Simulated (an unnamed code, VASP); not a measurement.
**Li: VASP beside the unnamed code**

Contents of INCAR:

```
PREC = Accurate
ENCUT = 750
EDIFF = 1E-6
ISMEAR = 0
SIGMA = 0.1
LREAL = False
LASPH = True
NELM = 120
ALGO = Normal
ISIF = 2
LWAVE = False
LCHARG = False
GGA = PE
IVDW = 12
NBANDS = 14
GGA_COMPAT = False
```

KPOINTS

```
regular mesh
0
Gamma
  6 6 2
```

Contents of POSCAR:

```
Li
1.0
    3.3538193903      0.0000000000      0.0000000000
   -1.6769096951      2.9044927917      0.0000000000
    0.0000000000      0.0000000000     10.9106072764
Li
4
Direct
    0.0000000000      0.0000000000      0.0000000000
    0.3333333333      0.6666666667      0.7500000000
    0.0000000000      0.0000000000      0.5000000000
    0.6666666667      0.3333333333      0.2500000000
```

Input for the unnamed code:

```yaml
crystal:
  lattice:
    - [3.3538193903, 0.0, 0.0]
    - [-1.6769096951, 2.9044927917, 0.0]
    - [0.0, 0.0, 10.9106072764]
  atoms:
    - { symbol: Li, position: [0.0, 0.0, 0.0] }
    - { symbol: Li, position: [0.3333333333, 0.6666666667, 0.75] }
    - { symbol: Li, position: [0.0, 0.0, 0.5] }
    - { symbol: Li, position: [0.6666666667, 0.3333333333, 0.25] }
basis:
  ecutwfc: 420
kpoints:
  mp_grid: { grid: [6, 6, 2] }
hamiltonian:
  xc: pbe
  dispersion: d3bj
scf:
  occupations: { method: gaussian, width: 0.1 }
output:
  forces: true
  stress: true
  eigenvalues: true
```

Alike in both runs: task single point; functional PBE; dispersion D3(BJ); k mesh 6 × 6 × 2; occupations gaussian, width 0.1 eV; no spin polarisation.

|  | VASP | unnamed code |
| --- | --- | --- |
| version | VASP 6.6.1 | unnamed code |
| potentials or method | VASP PAW PBE potentials, release 64 (Li_sv) | scalar-relativistic, plane waves, PAW |
| plane-wave cutoff (eV) | 750 | 420 |
| valence electrons in the cell | 12 | 12 |

VASP gave:

```
gap on the k mesh at the Fermi level (eV)                     : none
pressure (GPa)                                                : -3.2
traceless stress, the component that is largest in VASP (GPa) : -0.60
```

Question: Estimate the unnamed code's values.

Answer: gap on the k mesh at the Fermi level (eV): none; pressure (GPa): -3.1; traceless stress, the component that is largest in VASP (GPa): -0.60.

A gap of «none» marks a metal or a gap that the smearing closes.

The k mesh is coarse, so the values compare programs but aren't converged.

Cost of the runs:

|  | VASP | unnamed code |
| --- | --- | --- |
| wall time | not given | 0.87 s |
| run on | 1 core | 1 thread |
| processor | Intel Xeon 8259CL | Arm Neoverse V1 |
| launch command | `mpirun -np 1 vasp_std > vasp.out` | `dft run input.yaml --threads 1 --pin off --max-ram 2560MiB --backend cpu --events-out ev --progress --plain --runs-dir out` |

Each time is that of a single run on a shared host, so it is rough. A time includes anything else that the run computed. The unnamed code was a development build. These times show the scale of the cost.
